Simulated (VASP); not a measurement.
Write the native input for VASP 6.6.1 that does the following.

| Property | Result |
| --- | --- |
| Task | single point |
| Functional | PBE |
| Potentials or basis | VASP PAW PBE potentials, release 64 (Bi_d, H) |
| Cutoff | 520 eV |
| k mesh | 12 × 12 × 12 |
| Occupations | gaussian, width 0.1 eV |
| Spin | no spin polarisation |
| Dipole correction | no |
| Further INCAR settings | ALGO = Normal; EDIFF = 1e-06; NBANDS = 24 |

The structure of Bi2H3 lies in POSCAR:

```
Bi2H3
1.0
    1.9195803969      1.1082702589      6.2926441172
   -1.9195803969      1.1082702589      6.2926441172
    0.0000000000     -2.2165405178      6.2926441172
Bi H
2 3
Direct
    0.4167765401      0.4167765401      0.4167765401
    0.5832234599      0.5832234599      0.5832234599
    0.0000000000      0.0000000000      0.0000000000
    0.2393040916      0.2393040916      0.2393040916
    0.7606959084      0.7606959084      0.7606959084
```

The input as run:

INCAR

```
PREC = Accurate
ENCUT = 520
EDIFF = 1E-6
ISMEAR = 0
SIGMA = 0.1
LREAL = F
LASPH = T
NELM = 100
ALGO = Normal
ISIF = 2
LWAVE = F
LCHARG = F
GGA = PE
NBANDS = 24
```

KPOINTS

```
Automatic mesh
0
Gamma
  12 12 12
```

Potentials or basis: VASP PAW PBE potentials, release 64 (Bi_d, H).

The run is started by

```console
$ cat potpaw_PBE.64/Bi_d/POTCAR potpaw_PBE.64/H/POTCAR > POTCAR
$ mpirun -np 1 vasp_std > vasp.out
```

Results of the run:

```json
{
 "Pressure": "-0.1 GPa",
 "Largest force": "0.008 eV/Å",
 "Band gap on the k mesh": "zero (an odd number of electrons rules out a gap without spin polarisation)"
}
```

Caveat: spin-orbit coupling is left out, which moves the levels of the heavy elements; an odd number of electrons without spin polarisation forces a metal; a magnetic or distorted state may lie lower.

Wall time 19 min on 1 thread of Intel(R) Xeon(R) Platinum 8175M CPU @ 2.50GHz (Skylake/Cascade Lake), with other jobs on the host, peak memory 0.55 GiB.
